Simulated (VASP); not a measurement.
# Li (Pm-3n) in VASP: further runs

Runs on Li. Level: r2SCAN. Tasks: single point, relaxation of cell and atoms.

Program: VASP 6.6.1. These are calculated values, not measurements. Logs are shortened: lines on timing, memory, paths and dates and some standing lists are left out, and cuts for length are marked.

### Step 1. The cell of the first run

The structure is cubic, space group Pm-3n (No. 223). Conventional cell: a = 5.520 Å, b = 5.520 Å, c = 5.520 Å, α = 90.00°, β = 90.00°, γ = 90.00°. Li (site symmetry m-3) has 12 Li at 3.09 Å within 4.1 Å. Within 3.6 Å of Li (site symmetry -4m2) lie 14 Li at 2.76 to 3.38 Å.

### Step 2. Single point, r2SCAN

The input, POSCAR:

```
Li
1.0
    5.5195197893      0.0000000000      0.0000000000
    0.0000000000      5.5195197893      0.0000000000
    0.0000000000      0.0000000000      5.5195197893
Li
8
Direct
    1.0000000000      0.0000000000      1.0000000000
    0.5000000000      0.5000000000      0.5000000000
    0.2500000000      1.0000000000      0.5000000000
    0.7500000000      1.0000000000      0.5000000000
    0.5000000000      0.2500000000      1.0000000000
    0.5000000000      0.7500000000      1.0000000000
    0.0000000000      0.5000000000      0.2500000000
    0.0000000000      0.5000000000      0.7500000000
```

The input, INCAR.step1:

```
ALGO = Normal
EDIFF = 1E-4
ENCUT = 520
GGA = PE
ISMEAR = -1
LASPH = T
LCHARG = F
LREAL = F
LWAVE = T
NBANDS = 22
NELM = 100
PREC = Accurate
SIGMA = 0.1
```

The input, INCAR.step2:

```
ALGO = Normal
EDIFF = 1E-7
ENCUT = 520
ISIF = 2
ISMEAR = -1
ISTART = 1
LASPH = T
LCHARG = F
LMIXTAU = T
LREAL = F
LWAVE = F
METAGGA = R2SCAN
NBANDS = 22
NELM = 100
PREC = Accurate
SIGMA = 0.1
```

The input, KPOINTS:

```
k-points
0
Gamma
  5 5 5
```

Potentials or basis: VASP PAW PBE potentials, release 64 (Li_sv).

On the command line:

```bash
$ cat potpaw_PBE.64/Li_sv/POTCAR > POTCAR
$ cp INCAR.step1 INCAR
$ mpirun -np 1 vasp_std > vasp.out
$ cp INCAR.step2 INCAR
$ mpirun -np 1 vasp_std > vasp.out
```

OUTCAR:

```text
EDIFF = 1E-7
   ENCUT = 520
   ISIF = 2
   ISMEAR = -1
   ISTART = 1
   LASPH = T
   LREAL = F
   METAGGA = R2SCAN
   NELM = 100
   PREC = Accurate

 ion  position               nearest neighbor table
   1  0.000  0.000  0.000-
   2  0.500  0.500  0.500-
   3  0.250  0.000  0.500-
   4  0.750  0.000  0.500-
   5  0.500  0.250  0.000-
   6  0.500  0.750  0.000-
   7  0.000  0.500  0.250-
   8  0.000  0.500  0.750-

  LATTYP: Found a simple cubic cell.
 ALAT       =     5.5195197893

  Lattice vectors:

 A1 = (   5.5195197893,   0.0000000000,   0.0000000000)
 A2 = (   0.0000000000,   5.5195197893,   0.0000000000)
 A3 = (   0.0000000000,   0.0000000000,   5.5195197893)

Analysis of symmetry for initial positions (statically):
=====================================================================
 Subroutine PRICEL returns:
 Original cell was already a primitive cell.

 Routine SETGRP: Setting up the symmetry group for a
 simple cubic supercell.

 Subroutine GETGRP returns: Found 48 space group operations
 (whereof 24 operations were pure point group operations)
 out of a pool of 48 trial point group operations.

The static configuration has the point symmetry T_h .
 The point group associated with its full space group is O_h .

Analysis of symmetry for dynamics (positions and initial velocities):
=====================================================================
 Subroutine PRICEL returns:
 Original cell was already a primitive cell.

 Routine SETGRP: Setting up the symmetry group for a
 simple cubic supercell.

 Subroutine GETGRP returns: Found 48 space group operations
 (whereof 24 operations were pure point group operations)
 out of a pool of 48 trial point group operations.

The dynamic configuration has the point symmetry T_h .
 The point group associated with its full space group is O_h .

 Subroutine INISYM returns: Found 48 space group operations
 (whereof 24 operations are pure point group operations),
 and found     1 'primitive' translations

----------------------------------------------------------------------------------------

                                     Primitive cell

  volume of cell :     168.1527

  direct lattice vectors                    reciprocal lattice vectors
     5.519519789  0.000000000  0.000000000     0.181175182  0.000000000  0.000000000
     0.000000000  5.519519789  0.000000000     0.000000000  0.181175182  0.000000000
     0.000000000  0.000000000  5.519519789     0.000000000  0.000000000  0.181175182

  length of vectors
     5.519519789  5.519519789  5.519519789     0.181175182  0.181175182  0.181175182

  position of ions in fractional coordinates (direct lattice)
     0.000000000  0.000000000  0.000000000
     0.500000000  0.500000000  0.500000000
     0.250000000  0.000000000  0.500000000
     0.750000000  0.000000000  0.500000000
     0.500000000  0.250000000  0.000000000
     0.500000000  0.750000000  0.000000000
     0.000000000  0.500000000  0.250000000
     0.000000000  0.500000000  0.750000000

  ion indices of the primitive-cell ions
   primitive index   ion index
                 1           1
                 2           2
                 3           3
                 4           4
                 5           5
                 6           6
                 7           7
                 8           8

----------------------------------------------------------------------------------------

 KPOINTS: k-points

Automatic generation of k-mesh.
 Grid dimensions read from file:
 generate k-points for:    5    5    5

 Generating k-lattice:

  Cartesian coordinates                     Fractional coordinates (reciprocal lattice)
     0.036235036  0.000000000  0.000000000     0.200000000  0.000000000  0.000000000
     0.000000000  0.036235036  0.000000000     0.000000000  0.200000000  0.000000000
     0.000000000  0.000000000  0.036235036     0.000000000  0.000000000  0.200000000

  Length of vectors
     0.036235036  0.036235036  0.036235036

  Shift w.r.t. Gamma in fractional coordinates (k-lattice)
     0.000000000  0.000000000  0.000000000

 Subroutine IBZKPT returns following result:
 ===========================================

 Found     10 irreducible k-points:

 Following reciprocal coordinates:
            Coordinates               Weight
  0.000000  0.000000  0.000000      1.000000
  0.200000  0.000000  0.000000      6.000000
  0.400000  0.000000  0.000000      6.000000
  0.200000  0.200000  0.000000     12.000000
  0.400000  0.200000  0.000000     24.000000
  0.400000  0.400000  0.000000     12.000000
  0.200000  0.200000  0.200000      8.000000
  0.400000  0.200000  0.200000     24.000000
  0.400000  0.400000  0.200000     24.000000
  0.400000  0.400000  0.400000      8.000000
   k-points           NKPTS =     10   k-points in BZ     NKDIM =     10   number of bands    NBANDS=     22
   number of dos      NEDOS =    301   number of ions     NIONS =      8
   total plane-waves  NPLWV =  74088
   dimension x,y,z NGX =    42 NGY =   42 NGZ =   42
   dimension x,y,z NGXF=    84 NGYF=   84 NGZF=   84
   ions per type =               8
   NGX,Y,Z   is equivalent  to a cutoff of  12.65, 12.65, 12.65 a.u.
   NGXF,Y,Z  is equivalent  to a cutoff of  25.30, 25.30, 25.30 a.u.
 SYSTEM =  unknown system
   PREC   = accura    normal or accurate (medium, high low for compatibility)
   ISTART =      1    job   : 0-new  1-cont  2-samecut
   ICHARG =      0    charge: 1-file 2-atom 10-const
   ISPIN  =      1    spin polarized calculation?
   LNONCOLLINEAR =      F non collinear calculations
   LSORBIT =      F    spin-orbit coupling
   LASPH  =      T    aspherical Exc in radial PAW
   ENCUT  =  520.0 eV  38.22 Ry    6.18 a.u.  10.26 10.26 10.26*2*pi/ulx,y,z
   NELM   =    100;   NELMIN=  2; NELMDL=  0     # of ELM steps
   EDIFF  = 0.1E-06   stopping-criterion for ELM
   LREAL  =      F    real-space projection
   EDIFFG = 0.1E-05   stopping-criterion for IOM
   NSW    =      0    number of steps for IOM
   IBRION =     -1    ionic relax: 0-MD 1-quasi-New 2-CG
   NFREE  =      0    steps in history (QN), initial steepest desc. (CG)
   ISIF   =      2    stress and relaxation
   ISYM   =      2    0-nonsym 1-usesym 2-fastsym
   POTIM  = 0.5000    time-step for ionic-motion
   TEBEG  =    0.0;   TEEND  =   0.0 temperature during run
   PSTRESS=    0.0 pullay stress
   NELECT =      24.0000    total number of electrons
   NUPDOWN=      -1.0000    fix difference up-down
   EMIN   =  10.00;   EMAX   =-10.00  energy-range for DOS
   EFERMI =   0.00;   METHOD = LEGACY
   ISMEAR =    -1;   SIGMA  =   0.10  broadening in eV -4-tet -1-fermi 0-gaus
   EFERMI_NEDOS =   21; number of points for ismear=-14 and -15
   IALGO  =     38    algorithm
   IMIX   =      4    mixing-type and parameters
     AMIX     =   0.40;   BMIX     =  1.00
     AMIX_MAG =   1.60;   BMIX_MAG =  1.00
  volume/ion in A,a.u.               =      21.02       141.84
  Fermi-wavevector in a.u.,A,eV,Ry     =   0.855547  1.616750  9.958933  0.731961
  Thomas-Fermi vector in A             =   1.972313
   LORBIT       =      0    0 simple, 1 ext, 2 COOP (PROOUT), +10 PAW based schemes
   METAGGA = R2SCAN    functional components
   LHFCALC =     F    Hartree Fock is set to
   AEXX    =    0.0000 exact exchange contribution
   IVDW    =     0    specifies the selected vdW correction
   LEPSILON=     F    determine dielectric tensor
   LRPA    =     F    only Hartree local field effects (RPA)
 non-spin polarized calculation
  energy-cutoff  :      520.00
  volume of cell :      168.15
 maximum number of plane-waves:      4553
 NGX is ok and might be reduce to    42

 number of electron      23.9999922 magnetization

 Free energy of the ion-electron system (eV)
  ---------------------------------------------------
  ext. energy  EPLUGINS =         0.00000000
  ---------------------------------------------------
  free energy    TOTEN  =       -18.99382043 eV

  energy without entropy =      -18.88765516  energy(sigma->0) =      -18.94073779

 E-fermi :   0.5874     XC(G=0):  -7.3490

 val. band max:        0.5840480843   @ k =   0.2000   0.2000   0.0000
 cond. band min:       0.7110135706   @ k =   0.4000   0.2000   0.0000
 fundamental gap:      0.1269654863
 Fermi energy:         0.5873576427

 k-point     1 :       0.0000    0.0000    0.0000
  band No.  band energies     occupation
      1     -47.6813      2.00000
      2     -47.6698      2.00000
      3     -47.6698      2.00000
      4     -47.6642      2.00000
      5     -47.6585      2.00000
      6     -47.6530      2.00000
[... 14 lines left out ...]
     21       5.1262      0.00000
     22       5.7472      0.00000

 k-point     2 :       0.2000    0.0000    0.0000
  band No.  band energies     occupation
      1     -47.6799      2.00000
      2     -47.6703      2.00000
      3     -47.6685      2.00000
      4     -47.6643      2.00000
      5     -47.6589      2.00000
      6     -47.6545      2.00000
[... 14 lines left out ...]
     21       5.8186      0.00000
     22       5.8186      0.00000

 k-point     3 :       0.4000    0.0000    0.0000
  band No.  band energies     occupation
      1     -47.6764      2.00000
      2     -47.6726      2.00000
      3     -47.6657      2.00000
      4     -47.6643      2.00000
      5     -47.6595      2.00000
      6     -47.6577      2.00000
[... 14 lines left out ...]
     21       6.0079      0.00000
     22       6.0079      0.00000
[... 126 lines left out ...]
 k-point     9 :       0.4000    0.4000    0.2000
  band No.  band energies     occupation
      1     -47.6711      2.00000
      2     -47.6679      2.00000
      3     -47.6666      2.00000
      4     -47.6629      2.00000
      5     -47.6621      2.00000
      6     -47.6592      2.00000
[... 14 lines left out ...]
     21       6.6510      0.00000
     22       6.6975      0.00000

 k-point    10 :       0.4000    0.4000    0.4000
  band No.  band energies     occupation
      1     -47.6677      2.00000
      2     -47.6649      2.00000
      3     -47.6649      2.00000
      4     -47.6647      2.00000
      5     -47.6625      2.00000
      6     -47.6597      2.00000
[... 14 lines left out ...]
     21       7.3131      0.00000
     22       7.3874      0.00000

------------------------ aborting loop because EDIFF is reached ----------------------------------------

  FORCE on cell =-STRESS in cart. coord.  units (eV):
  Direction    XX          YY          ZZ          XY          YZ          ZX
  --------------------------------------------------------------------------------------
  -------------------------------------------------------------------------------------
  Total       -0.4424407     -0.4424407     -0.4424407      0.0000000     -0.0000000     -0.0000000
  in kB       -4.2156234     -4.2156234     -4.2156234      0.0000000     -0.0000000     -0.0000000
  external PRESSURE =      -4.2156234 kB  Pullay stress =       0.0000000 kB

 VOLUME and BASIS-vectors are now :
 -----------------------------------------------------------------------------
  energy-cutoff  :      520.00
  volume of cell :      168.15
      direct lattice vectors                 reciprocal lattice vectors
     5.519519789  0.000000000  0.000000000     0.181175182  0.000000000  0.000000000
     0.000000000  5.519519789  0.000000000     0.000000000  0.181175182  0.000000000
     0.000000000  0.000000000  5.519519789     0.000000000  0.000000000  0.181175182

 POSITION                                       TOTAL-FORCE (eV/Angst)
 -----------------------------------------------------------------------------------
      0.00000      0.00000      0.00000        -0.000000     -0.000000     -0.000000
      2.75976      2.75976      2.75976        -0.000000     -0.000000     -0.000000
      1.37988      0.00000      2.75976         0.000000     -0.000000     -0.000000
      4.13964      0.00000      2.75976        -0.000000     -0.000000      0.000000
      2.75976      1.37988      0.00000         0.000000      0.000000     -0.000000
      2.75976      4.13964      0.00000        -0.000000     -0.000000      0.000000
      0.00000      2.75976      1.37988         0.000000      0.000000      0.000000
      0.00000      2.75976      4.13964         0.000000      0.000000     -0.000000
 -----------------------------------------------------------------------------------
    total drift:                                0.000000     -0.000000     -0.000000

  FREE ENERGIE OF THE ION-ELECTRON SYSTEM (eV)
  ---------------------------------------------------
  free  energy   TOTEN  =       -18.9938204255 eV

  energy  without entropy=      -18.8876551568  energy(sigma->0) =      -18.94073779
```

It took 6 min on 1 thread of Intel Xeon Platinum 8375C at 2.90GHz (Ice Lake), shared host; peak memory 0.29 GiB.

What came out:

| Property | Result |
| --- | --- |
| Free energy | -18.9938 eV |
| Band gap on the k mesh | zero (bands 12 and 13 overlap by 0.55 eV) |

Caveat: the cutoff is under 1.25 times the usual one of these potentials, so pressure, stress and relaxed cells hold a basis-set (Pulay) error; the PAW data sets were made with another functional, which shifts forces and pressure a little.

(Continued in part 2 of 2.)

The gap in the log of VASP goes by the Fermi energy; the results here count the filled bands.